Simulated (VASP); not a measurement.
Wanted: the native input for a VASP 6.6.1 run.

```
Task                   : relaxation of cell and atoms
Functional             : PBE
Potentials or basis    : VASP PAW PBE potentials, release 64 (F)
Cutoff                 : 600 eV
k mesh                 : 21 × 21 × 21
Occupations            : fermi-dirac, width 0.08 eV
Spin                   : no spin polarisation
Target pressure        : 110 GPa
Dipole correction      : no
Further INCAR settings : ALGO = Normal; EDIFF = 1e-07; IBRION = 2; EDIFFG = -0.005; NSW = 32; ISIF = 3
```

The structure of F lies in POSCAR:

```
F
1.0
    0.0000000000      1.4403220034      1.4403220034
    1.4403220034      0.0000000000      1.4403220034
    1.4403220034      1.4403220034      0.0000000000
F
1
Direct
    0.0000000000      0.0000000000      0.0000000000
```

The input as run:

INCAR

```
ALGO = Normal
EDIFF = 1E-7
EDIFFG = -0.005
ENCUT = 600
GGA = PE
GGA_COMPAT = False
IBRION = 2
ISIF = 3
ISMEAR = -1
LASPH = True
LCHARG = False
LREAL = False
LWAVE = False
NELM = 120
NELMIN = 4
NSW = 32
PREC = Accurate
PSTRESS = 1100.0
SIGMA = 0.08
```

KPOINTS

```
k-points
0
Gamma
  21 21 21
```

Potentials or basis: VASP PAW PBE potentials, release 64 (F).

Launch:

```sh
$ cat potpaw_PBE.64/F/POTCAR > POTCAR
$ mpirun -np 1 vasp_std > vasp.out
```

Results of the run:

```
Relaxed volume                                             : 5.96 Å³/atom
Relaxed cell                                               : a = 2.035 Å, b = 2.035 Å, c = 2.035 Å, α = 60.00°, β = 60.00°, γ = 60.00°
Space group after relaxing (to 0.1 Å)                      : Fm-3m (No. 225)
Energy change on relaxing (the run minimises the enthalpy) : +11.3 meV/atom
Ionic steps                                                : 3
Pressure after relaxing                                    : 110.0 GPa
Band gap on the k mesh                                     : zero (an odd number of electrons rules out a gap without spin polarisation)
```

Caveat: the cell is relaxed towards a set pressure, so the run minimises the enthalpy, not the energy; an odd number of electrons without spin polarisation forces a metal; a magnetic or distorted state may lie lower.

It took 11 s on 1 thread of Intel Xeon 8481C (shared host), peak memory 0.12 GiB.
